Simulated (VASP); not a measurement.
# Cr (Im-3m) in VASP: a series of runs

Runs on Cr. Level: LDA. Tasks: single point, relaxation of cell and atoms.

Program: VASP 6.6.1. These are calculated values, not measurements. Logs are shortened: lines on timing, memory, paths and dates and some standing lists are left out, and cuts for length are marked.

### 1 The cell of the first run

It takes space group Im-3m (No. 229, cubic). Conventional cell: a = 2.788 Å, b = 2.788 Å, c = 2.788 Å, α = 90.00°, β = 90.00°, γ = 90.00°. Cr (site symmetry m-3m) has 14 Cr at 2.41 to 2.79 Å within 3.2 Å.

### 2 Single point, LDA

The input, INCAR:

```
SYSTEM = Cr
PREC     = Accurate       ! precision mode
ENCUT    = 500            ! plane-wave cutoff, eV
EDIFF    = 1E-6           ! SCF threshold, eV
ISMEAR   = 0              ! smearing method
SIGMA    = 0.1            ! smearing width, eV
LREAL    = .False.        ! projectors in reciprocal space
LASPH    = .True.         ! aspherical terms in the spheres
NELM     = 120            ! most SCF steps
ALGO     = Normal         ! electronic algorithm
ISIF     = 2              ! what is computed and relaxed
LWAVE    = .False.        ! write WAVECAR
LCHARG   = .True.         ! write CHGCAR
GGA      = CA             ! functional
LELF     = .True.         ! ELF
LVHAR    = .True.       
NBANDS   = 12             ! bands
GGA_COMPAT= .False.
```

The input, KPOINTS:

```
regular mesh
0
Gamma
  20 20 20
  0 0 0
```

The input, POSCAR:

```
Cr
1.0
   -1.3941471712      1.3941471712      1.3941471712
    1.3941471712     -1.3941471712      1.3941471712
    1.3941471712      1.3941471712     -1.3941471712
Cr
1
Direct
    0.0000000000      0.0000000000      0.0000000000
```

Potentials or basis: VASP PAW LDA potentials, release 64 (Cr_pv).

Run with:

```
$ cat potpaw_LDA.64/Cr_pv/POTCAR > POTCAR
$ mpirun -np 1 vasp_std > vasp.out
```

OUTCAR:

```text
SYSTEM = Cr
   PREC = Accurate
   ENCUT = 500
   EDIFF = 1E-6
   ISMEAR = 0
   LREAL = .False.
   LASPH = .True.
   NELM = 120
   ISIF = 2
   GGA = CA

 ion  position               nearest neighbor table
   1  0.000  0.000  0.000-

  LATTYP: Found a body centered cubic cell.
 ALAT       =     2.7882943424

  Lattice vectors:

 A1 = (  -1.3941471712,   1.3941471712,   1.3941471712)
 A2 = (   1.3941471712,  -1.3941471712,   1.3941471712)
 A3 = (   1.3941471712,   1.3941471712,  -1.3941471712)

Analysis of symmetry for initial positions (statically):
=====================================================================
 Subroutine PRICEL returns:
 Original cell was already a primitive cell.

 Routine SETGRP: Setting up the symmetry group for a
 body centered cubic supercell.

 Subroutine GETGRP returns: Found 48 space group operations
 (whereof 48 operations were pure point group operations)
 out of a pool of 48 trial point group operations.

The static configuration has the point symmetry O_h .

Analysis of symmetry for dynamics (positions and initial velocities):
=====================================================================
 Subroutine PRICEL returns:
 Original cell was already a primitive cell.

 Routine SETGRP: Setting up the symmetry group for a
 body centered cubic supercell.

 Subroutine GETGRP returns: Found 48 space group operations
 (whereof 48 operations were pure point group operations)
 out of a pool of 48 trial point group operations.

The dynamic configuration has the point symmetry O_h .

 Subroutine INISYM returns: Found 48 space group operations
 (whereof 48 operations are pure point group operations),
 and found     1 'primitive' translations

----------------------------------------------------------------------------------------

                                     Primitive cell

  volume of cell :      10.8389

  direct lattice vectors                    reciprocal lattice vectors
    -1.394147171  1.394147171  1.394147171     0.000000000  0.358642194  0.358642194
     1.394147171 -1.394147171  1.394147171     0.358642194  0.000000000  0.358642194
     1.394147171  1.394147171 -1.394147171     0.358642194  0.358642194  0.000000000

  length of vectors
     2.414733734  2.414733734  2.414733734     0.507196655  0.507196655  0.507196655

  position of ions in fractional coordinates (direct lattice)
     0.000000000  0.000000000  0.000000000

  ion indices of the primitive-cell ions
   primitive index   ion index
                 1           1

----------------------------------------------------------------------------------------

 KPOINTS: regular mesh

Automatic generation of k-mesh.
 Grid dimensions read from file:
 generate k-points for:   20   20   20

 Generating k-lattice:

  Cartesian coordinates                     Fractional coordinates (reciprocal lattice)
     0.000000000  0.017932110  0.017932110     0.050000000  0.000000000  0.000000000
     0.017932110  0.000000000  0.017932110     0.000000000  0.050000000  0.000000000
     0.017932110  0.017932110  0.000000000     0.000000000  0.000000000  0.050000000

  Length of vectors
     0.025359833  0.025359833  0.025359833

  Shift w.r.t. Gamma in fractional coordinates (k-lattice)
     0.000000000  0.000000000  0.000000000

 Subroutine IBZKPT returns following result:
 ===========================================

 Found    256 irreducible k-points:

 Following reciprocal coordinates:
            Coordinates               Weight
  0.000000  0.000000  0.000000      1.000000
  0.050000  0.000000  0.000000     12.000000
  0.100000  0.000000  0.000000     12.000000
  0.150000  0.000000  0.000000     12.000000
  0.200000  0.000000  0.000000     12.000000
  0.250000  0.000000  0.000000     12.000000
[... 16 lines left out ...]
  0.200000  0.100000  0.000000     48.000000
  0.250000  0.100000  0.000000     48.000000
 [... further k-points ...]
   k-points           NKPTS =    256   k-points in BZ     NKDIM =    256   number of bands    NBANDS=     12
   number of dos      NEDOS =    301   number of ions     NIONS =      1
   total plane-waves  NPLWV =   5832
   dimension x,y,z NGX =    18 NGY =   18 NGZ =   18
   dimension x,y,z NGXF=    36 NGYF=   36 NGZF=   36
   ions per type =               1
   NGX,Y,Z   is equivalent  to a cutoff of  12.39, 12.39, 12.39 a.u.
   NGXF,Y,Z  is equivalent  to a cutoff of  24.78, 24.78, 24.78 a.u.
 SYSTEM =  Cr
   PREC   = accura    normal or accurate (medium, high low for compatibility)
   ISTART =      0    job   : 0-new  1-cont  2-samecut
   ICHARG =      2    charge: 1-file 2-atom 10-const
   ISPIN  =      1    spin polarized calculation?
   LNONCOLLINEAR =      F non collinear calculations
   LSORBIT =      F    spin-orbit coupling
   LASPH  =      T    aspherical Exc in radial PAW
   ENCUT  =  500.0 eV  36.75 Ry    6.06 a.u.   4.40  4.40  4.40*2*pi/ulx,y,z
   NELM   =    120;   NELMIN=  2; NELMDL= -5     # of ELM steps
   EDIFF  = 0.1E-05   stopping-criterion for ELM
   LREAL  =      F    real-space projection
   EDIFFG = 0.1E-04   stopping-criterion for IOM
   NSW    =      0    number of steps for IOM
   IBRION =     -1    ionic relax: 0-MD 1-quasi-New 2-CG
   NFREE  =      0    steps in history (QN), initial steepest desc. (CG)
   ISIF   =      2    stress and relaxation
   ISYM   =      2    0-nonsym 1-usesym 2-fastsym
   POTIM  = 0.5000    time-step for ionic-motion
   TEBEG  =    0.0;   TEEND  =   0.0 temperature during run
   PSTRESS=    0.0 pullay stress
   NELECT =      12.0000    total number of electrons
   NUPDOWN=      -1.0000    fix difference up-down
   EMIN   =  10.00;   EMAX   =-10.00  energy-range for DOS
   EFERMI =   0.00;   METHOD = LEGACY
   ISMEAR =     0;   SIGMA  =   0.10  broadening in eV -4-tet -1-fermi 0-gaus
   EFERMI_NEDOS =   21; number of points for ismear=-14 and -15
   IALGO  =     38    algorithm
   IMIX   =      4    mixing-type and parameters
     AMIX     =   0.40;   BMIX     =  1.00
     AMIX_MAG =   1.60;   BMIX_MAG =  1.00
  volume/ion in A,a.u.               =      10.84        73.14
  Fermi-wavevector in a.u.,A,eV,Ry     =   1.693584  3.200409 39.024574  2.868225
  Thomas-Fermi vector in A             =   2.774963
   LORBIT       =      0    0 simple, 1 ext, 2 COOP (PROOUT), +10 PAW based schemes
   GGA     = CA    functional components
   LHFCALC =     F    Hartree Fock is set to
   AEXX    =    0.0000 exact exchange contribution
   IVDW    =     0    specifies the selected vdW correction
   LEPSILON=     F    determine dielectric tensor
   LRPA    =     F    only Hartree local field effects (RPA)
 non-spin polarized calculation
 Gauss-broadening in eV      SIGMA  =   0.10
  energy-cutoff  :      500.00
  volume of cell :       10.84
 maximum number of plane-waves:       285
 NGX is ok and might be reduce to    18
   NGX =  9   NGY =  9   NGZ =  9

 number of electron      12.0000011 magnetization

 Free energy of the ion-electron system (eV)
  ---------------------------------------------------
  ext. energy  EPLUGINS =         0.00000000
  ---------------------------------------------------
  free energy    TOTEN  =       -10.63194852 eV

  energy without entropy =      -10.62858601  energy(sigma->0) =      -10.63026727

 E-fermi :  11.7483     XC(G=0): -14.3790

 val. band max:       11.7384422746   @ k =   0.1000   0.0500   0.0500
 cond. band min:      11.7683759153   @ k =   0.1500   0.0500   0.0000
 fundamental gap:      0.0299336407
 Fermi energy:        11.7482887407

 k-point     1 :       0.0000    0.0000    0.0000
  band No.  band energies     occupation
      1     -30.5123      2.00000
      2     -30.5123      2.00000
      3     -30.5123      2.00000
      4       3.7294      2.00000
      5      10.7250      2.00000
      6      10.7250      2.00000
      7      10.7250      2.00000
      8      12.9044      0.00000
      9      12.9044      0.00000
     10      17.1166      0.00000
     11      34.5587      0.00000
     12      34.5587      0.00000

 k-point     2 :       0.0500    0.0000    0.0000
  band No.  band energies     occupation
      1     -30.5424      2.00000
      2     -30.5215      2.00000
      3     -30.5127      2.00000
      4       3.8465      2.00000
      5      10.6777      2.00000
      6      10.7179      2.00000
      7      10.8071      2.00000
      8      12.8499      0.00000
      9      12.9076      0.00000
     10      17.1164      0.00000
     11      34.3382      0.00000
     12      34.5416      0.00000

 k-point     3 :       0.1000    0.0000    0.0000
  band No.  band energies     occupation
      1     -30.6284      2.00000
      2     -30.5475      2.00000
      3     -30.5135      2.00000
      4       4.1887      2.00000
      5      10.5424      2.00000
      6      10.6852      2.00000
      7      11.0489      2.00000
      8      12.7167      0.00000
      9      12.9184      0.00000
     10      17.1164      0.00000
     11      33.6834      0.00000
     12      34.4193      0.00000
[... 286 lines left out ...]
 k-point    23 :       0.2000    0.1000    0.0000
  band No.  band energies     occupation
      1     -31.1371      2.00000
      2     -30.6976      2.00000
      3     -30.5542      2.00000
      4       6.3929      2.00000
      5       9.8253      2.00000
      6      10.1249      2.00000
      7      12.4047      0.00000
      8      12.9144      0.00000
      9      13.1886      0.00000
     10      17.1162      0.00000
     11      29.4956      0.00000
     12      31.5159      0.00000

 k-point    24 :       0.2500    0.1000    0.0000
  band No.  band energies     occupation
      1     -31.2917      2.00000
      2     -30.7612      2.00000
      3     -30.5574      2.00000
      4       6.9630      2.00000
      5       9.5756      2.00000
      6      10.2108      2.00000
      7      12.5154      0.00000
      8      13.2287      0.00000
      9      13.6703      0.00000
     10      17.1160      0.00000
     11      27.6819      0.00000
     12      30.6457      0.00000

 [... further k-points ...]

------------------------ aborting loop because EDIFF is reached ----------------------------------------

  FORCE on cell =-STRESS in cart. coord.  units (eV):
  Direction    XX          YY          ZZ          XY          YZ          ZX
  --------------------------------------------------------------------------------------
  -------------------------------------------------------------------------------------
  Total       -0.0006963     -0.0006963     -0.0006963     -0.0000000      0.0000000      0.0000000
  in kB       -0.1029195     -0.1029195     -0.1029195     -0.0000000      0.0000000      0.0000000
  external PRESSURE =      -0.1029195 kB  Pullay stress =       0.0000000 kB

 VOLUME and BASIS-vectors are now :
 -----------------------------------------------------------------------------
  energy-cutoff  :      500.00
  volume of cell :       10.84
      direct lattice vectors                 reciprocal lattice vectors
    -1.394147171  1.394147171  1.394147171     0.000000000  0.358642194  0.358642194
     1.394147171 -1.394147171  1.394147171     0.358642194  0.000000000  0.358642194
     1.394147171  1.394147171 -1.394147171     0.358642194  0.358642194  0.000000000

 POSITION                                       TOTAL-FORCE (eV/Angst)
 -----------------------------------------------------------------------------------
      0.00000      0.00000      0.00000         0.000000      0.000000      0.000000
 -----------------------------------------------------------------------------------
    total drift:                                0.000000      0.000000      0.000000

  FREE ENERGIE OF THE ION-ELECTRON SYSTEM (eV)
  ---------------------------------------------------
  free  energy   TOTEN  =       -10.6319485246 eV

  energy  without entropy=      -10.6285860101  energy(sigma->0) =      -10.63026727
```

Wall time 10 s (1 thread of Intel Xeon Platinum 8481C at 2.70GHz (Sapphire Rapids), shared host); peak memory 0.13 GiB.

What came out:

```yaml
Free_energy: -10.6319 eV
Pressure: 0.0 GPa
Band_gap_on_the_k_mesh: zero (bands 6 and 7 overlap by 3.70 eV)
```

Caveat: the run has no spin polarisation.

### 3 Relaxation of cell and atoms, LDA

This run uses another cell than the first one, of 11.55 Å³/atom.

The input, INCAR:

```
SYSTEM = Cr
PREC = Accurate ; ENCUT = 500
EDIFF = 1E-7 ; ISMEAR = 0
SIGMA = 0.1 ; LREAL = .FALSE.
LASPH = .TRUE. ; NELM = 120
ALGO = Normal ; ISIF = 3
LWAVE = .FALSE. ; LCHARG = .FALSE.
IBRION = 2 ; NSW = 70
EDIFFG = -0.005 ; GGA_COMPAT = .FALSE.
NELMIN = 4
```

The input, KPOINTS:

```
regular mesh
0
G
  20 20 20
  0 0 0
```

The input, POSCAR:

```
Cr
1.0
   -1.4239150034      1.4239150034      1.4239150034
    1.4239150034     -1.4239150034      1.4239150034
    1.4239150034      1.4239150034     -1.4239150034
Cr
1
Direct
    0.0000000000      0.0000000000      0.0000000000
```

Potentials or basis: VASP PAW LDA potentials, release 64 (Cr_pv).

Run with:

```
$ cat potpaw_LDA.64/Cr_pv/POTCAR > POTCAR
$ mpirun -np 1 vasp_std > vasp.out
```

Wall time 35 s (1 thread of Intel Xeon Platinum 8481C at 2.70GHz (Sapphire Rapids), shared host); peak memory 0.15 GiB.

The run converged. Its results:

* Free energy: -10.6326 eV
* Relaxed volume: 10.84 Å³/atom
* Relaxed cell: a = 2.415 Å, b = 2.415 Å, c = 2.415 Å, α = 109.47°, β = 109.47°, γ = 109.47°
* Space group after relaxing (to 0.1 Å): Im-3m (No. 229)
* Energy gained by relaxing: 39.3 meV/atom
* Ionic steps: 7
* Pressure after relaxing: 0.0 GPa
* Band gap on the k mesh: zero (bands 6 and 7 overlap by 3.70 eV)

Step by step:
```
step  energy change (eV)  largest force (eV/Å)  pressure (GPa)  volume (Å³)
   1              0.0000                0.0000          -16.87        11.55
   2              0.1173                0.0000           45.96         9.63
   3             -0.0392                0.0000           -0.71        10.87
   4             -0.0393                0.0000           -0.11        10.85
   5             -0.0393                0.0000            0.29        10.83
   6             -0.0393                0.0000           -0.47        10.86
   7             -0.0393                0.0000            0.01        10.84
```

Final structure:
```yaml
crystal:
  lattice:
    - [-1.39424, 1.39424, 1.39424]
    - [1.39424, -1.39424, 1.39424]
    - [1.39424, 1.39424, -1.39424]
  atoms:
    - { symbol: Cr, position: [0.00000, 0.00000, 0.00000] }
```

Levels at points of the mesh, in eV from the Fermi level:
```
           k point  band 3  band 4  band 5  band 6  band 7  band 8  band 9  band 10
(0.00, 0.00, 0.00)  -42.26   -8.02   -1.02   -1.02   -1.02    1.16    1.16     5.37
(0.50, 0.00, 0.00)  -42.27   -4.78   -2.72    1.19    1.37    1.54    3.12     5.37
(0.50, 0.50, 0.50)  -43.04   -4.78   -4.78    2.68    2.68    2.68    5.37    11.19
```

Caveat: the run has no spin polarisation. Spin polarisation is off, so any magnetic state and its effect on volume and gap are missing.
